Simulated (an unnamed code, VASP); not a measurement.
CsPbBr3 in VASP and in the unnamed code

The input INCAR:

```
SYSTEM = CsPbBr3
PREC = Accurate
ENCUT = 450
EDIFF = 1E-7
ISMEAR = -1
SIGMA = 0.05
LREAL = .False.
LASPH = .True.
NELM = 120
ALGO = Normal
ISIF = 2
LWAVE = .False.
LCHARG = .False.
GGA = PS
IBRION = 2
NSW = 60
EDIFFG = -0.01
GGA_COMPAT = .False.
NELMIN = 4
```

Contents of KPOINTS:

```
regular mesh
0
Gamma
  4 4 4
  0 0 0
```

POSCAR

```
CsPbBr3
1.0
    6.1048000000      0.0000000000      0.0000000000
    0.0000000000      6.1048000000      0.0000000000
    0.0000000000      0.0000000000      5.8700000000
Pb Cs Br
1 1 3
Direct
    0.5000000000      0.5000000000      0.5000000000
    0.0000000000      0.0000000000      0.0000000000
    0.5000000000      0.5000000000      0.0000000000
    0.5000000000      0.0000000000      0.5000000000
    0.0000000000      0.5000000000      0.5000000000
```

input.yaml

```yaml
crystal:
  lattice:
    - [6.1048, 0.0, 0.0]
    - [0.0, 6.1048, 0.0]
    - [0.0, 0.0, 5.87]
  atoms:
    - { symbol: Pb, position: [0.5, 0.5, 0.5] }
    - { symbol: Cs, position: [0.0, 0.0, 0.0] }
    - { symbol: Br, position: [0.5, 0.5, 0.0] }
    - { symbol: Br, position: [0.5, 0.0, 0.5] }
    - { symbol: Br, position: [0.0, 0.5, 0.5] }
hamiltonian:
  xc: pbesol
  pseudopotentials: { kind: paw }
kpoints:
  mp_grid: { grid: [4, 4, 4] }
scf:
  occupations: { method: fermi_dirac, width: 0.05 }
output:
  forces: true
  stress: true
  eigenvalues: true
relax:
  f_tol: 0.01
  max_steps: 40
```

Alike in both runs: task relaxation of the atoms; functional PBEsol; k mesh 4 × 4 × 4; occupations fermi-dirac, width 0.05 eV; no spin polarisation.

|  | VASP | unnamed code |
| --- | --- | --- |
| version | VASP 6.6.1 | unnamed code |
| potentials or method | VASP PAW PBE potentials, release 64 (Pb_d, Cs_sv, Br) | unnamed-code PAW |
| plane-wave cutoff (eV) | 450 | 420 |
| valence electrons in the cell | 44 | 44 |

|  | VASP | unnamed code | unnamed code less VASP |
| --- | --- | --- | --- |
| gap on the k mesh at the Fermi level, each at its own relaxed structure (eV) | 1.62 | 1.61 | -0.001 |

VASP's potentials were made for PBE, not for PBEsol.

Neither program's run includes spin-orbit coupling. Noted on VASP's run: the relaxation stopped at its first step, so nothing moved. Noted on the unnamed code's run: the relaxation stopped at its first step, so nothing moved.

Cost of the runs:

|  | VASP | unnamed code |
| --- | --- | --- |
| wall time | not given | 4.9 s |
| run on | 1 core | 2 threads |
| processor | virtual AMD Turin | Intel Xeon Platinum 8259CL (Skylake/Cascade Lake) |
| launch command | `mpirun -np 1 vasp_std > vasp.out` | `dft run input.yaml --threads 2 --pin off --max-ram 5632MiB --backend cpu --events-out ev --progress --plain --runs-dir out` |

Each time is that of a single run on a shared host, so it is rough. The unnamed code's time covers its whole relaxation. The unnamed code was a development build. These times show the scale of the cost.
